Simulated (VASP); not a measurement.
Here is a VASP 6.6.1 calculation.

File INCAR:

```
PREC     = Accurate       # precision mode
ENCUT    = 520            # plane-wave cutoff, eV
EDIFF    = 1E-6           # SCF threshold, eV
ISMEAR   = -1             # smearing method
SIGMA    = 0.05           # smearing width, eV
LREAL    = F              # projectors in reciprocal space
LASPH    = T              # aspherical terms in the spheres
NELM     = 100            # most SCF steps
ALGO     = Normal         # electronic algorithm
ISIF     = 2              # what is computed and relaxed
LWAVE    = F              # write WAVECAR
LCHARG   = F              # write CHGCAR
GGA      = PS             # functional
NBANDS   = 86             # bands
```

Contents of KPOINTS:

```
regular mesh
0
Gamma
  3 2 3
```

POSCAR

```
LiZn12
1.0
    5.3200000000      0.0000000000      0.0000000000
   -3.9900000000      6.9108830000      0.0000000000
    0.0000000000      0.0000000000      4.9369600000
Zn Li
12 1
Direct
   -0.1053893604      0.0774870425      0.1202186708
    0.1465987456      0.1676971058      0.5697331888
   -0.0030790417      0.3839791503     -0.0922531662
    0.1960353584      0.6219823057      0.5230171335
   -0.2324510186      0.5602980538      0.1778727807
    0.2954552087      0.9310494789      0.2948489917
    0.5699659534     -0.0009770052     -0.2695541708
    0.7584227122      0.2871005796      0.4252271526
    0.4283445790      0.2200355248      0.0046208693
    0.5814988914      0.5011944475      0.6853191953
    0.4441361038      0.7066848732      0.0126981467
    0.7450777602      0.8107726163      0.4420542532
    1.0275079078      0.8470923267      0.8515410545
```

Potentials or basis: VASP PAW PBE potentials, release 64 (Zn, Li_sv).

Run with:

```bash
$ cat potpaw_PBE.64/Zn/POTCAR potpaw_PBE.64/Li_sv/POTCAR > POTCAR
$ mpirun -np 1 vasp_std > vasp.out
```

**Question.** Estimate the largest force.

**Answer.** 0.042 eV/Å.

**Question.** What does it give for the band gap on the k mesh?

**Answer.** Zero (an odd number of electrons rules out a gap without spin polarisation).

Forces in eV/Å, atoms in the order of the input:
```
Zn   0.040 -0.006 -0.006
Zn   0.002  0.003  0.008
Zn   0.032 -0.007 -0.007
Zn   0.009  0.013  0.015
Zn   0.018  0.016 -0.023
Zn  -0.042  0.004 -0.003
Zn  -0.013  0.013  0.004
Zn  -0.002 -0.020  0.010
Zn  -0.015 -0.005 -0.016
Zn  -0.027 -0.018  0.001
Zn  -0.018  0.009 -0.001
Zn   0.006  0.020  0.014
Li   0.010 -0.022  0.003
```

Caveat: the k points lie up to 0.45 Å⁻¹ apart, too coarse for converged energies and pressures of a metal; the PAW data sets were made with another functional, which shifts forces and pressure a little.

The PBEsol single point behind this (13 atoms in its input) took 2.5 min of wall time on one MPI rank of AMD EPYC 9R45 (Zen 5). The host was shared with other jobs, which can slow a run.
